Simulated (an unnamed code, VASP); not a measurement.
**One calculation of CaIr2S4, two programs**

```
Ca Ir S
1.0
     0.00000    5.14144    5.14144
     5.14144    0.00000    5.14144
     5.14144    5.14144    0.00000
Ca Ir S
2 4 8
Direct
  0.25000 0.25000 0.25000
  0.00000 0.00000 0.00000
  0.12500 0.62500 0.62500
  0.62500 0.62500 0.12500
  0.62500 0.62500 0.62500
  0.62500 0.12500 0.62500
  0.39614 0.39614 0.39614
  0.85386 0.43842 0.85386
  0.39614 0.39614 0.81158
  0.85386 0.85386 0.85386
  0.43842 0.85386 0.85386
  0.85386 0.85386 0.43842
  0.39614 0.81158 0.39614
  0.81158 0.39614 0.39614
```

Alike in both runs: functional PBE; k mesh 6 × 6 × 6; occupations gaussian, width 0.02 eV; no spin polarisation.

The unnamed code relaxed the structure, and its values are those at the end. VASP's run is a single point on that final structure, the one shown.

```csv
,VASP,unnamed code
version,VASP 6.6.1,unnamed code
potentials or method,"VASP PAW PBE potentials, release 64 (Ca_sv, Ir, S)","scalar-relativistic, plane waves, PAW"
plane-wave cutoff (eV),500,420
valence electrons in the cell,104,136
```

The unnamed code gave:

| Quantity | Value |
| --- | --- |
| gap on the k mesh at the Fermi level (eV) | 1.36 |
| least direct gap on the mesh (eV) | 1.36 |
| pressure (GPa) | 7.2 |
| rms of the force components (eV/Å) | 0.000 |

Q: Estimate VASP's values.

A: gap on the k mesh at the Fermi level (eV): 1.36; least direct gap on the mesh (eV): 1.36; pressure (GPa): 7.5; rms of the force components (eV/Å): 0.006.

With one functional, cell and mesh, what is left measures potentials, basis and numerics. VASP's potentials hold 104 valence electrons a cell and the unnamed code's 136, so a difference there can come from the potentials and not from the codes. The unnamed code's warnings: stress scf threshold loose.

Spin-orbit coupling is off throughout.

Time and hardware:

- unnamed code: 41 s of wall time on 1 thread of an Intel Xeon 6975P-C (Granite Rapids), started by `dft run input.yaml --threads 1 --pin off --max-ram 2560MiB --backend cpu --events-out ev --progress --plain --runs-dir out`.

Each run was timed once on a shared host, so it is rough. The unnamed code's time covers its whole relaxation, of 4 steps. The unnamed code was a development build. These times show the scale of the cost.
